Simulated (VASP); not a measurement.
Molecule: Cl2, in a box.

```
CELL_PARAMETERS angstrom
12.00000 0.00000 0.00000
0.00000 12.30000 0.00000
0.00000 0.00000 12.60000
ATOMIC_POSITIONS crystal
Cl 0.50000 0.50000 0.41912
Cl 0.50000 0.50000 0.58088
```

Base run:

```yaml
Program: VASP 6.6.1
Functional: B3LYP
Potentials_or_basis: VASP PAW PBE potentials, release 64 (Cl)
Cutoff: 520 eV
k_mesh: 1 × 1 × 1
Occupations: fermi-dirac, width 0.01 eV
Spin: no spin polarisation
```

Its results: gap between the frontier levels 4.75 eV; largest force 0.727 eV/Å.

Problem. The run is repeated on the same cell with these changes: functional from B3LYP to BLYP. What comes out?

Solution. Gap between the frontier levels 2.74 eV; largest force 0.177 eV/Å.

B3LYP gives the wider gap, since exact exchange removes part of the self-interaction.

Caveats: the PAW data sets were made with another functional, which shifts forces and pressure a little.

Wall times with 2 atoms in the input: B3LYP single point, 3.2 min; BLYP single point, 3.5 min. They ran on one MPI rank of Intel Xeon Platinum 8488C (Sapphire Rapids). The times give a sense of scale, and aren't a controlled comparison. The hosts were shared with other jobs.
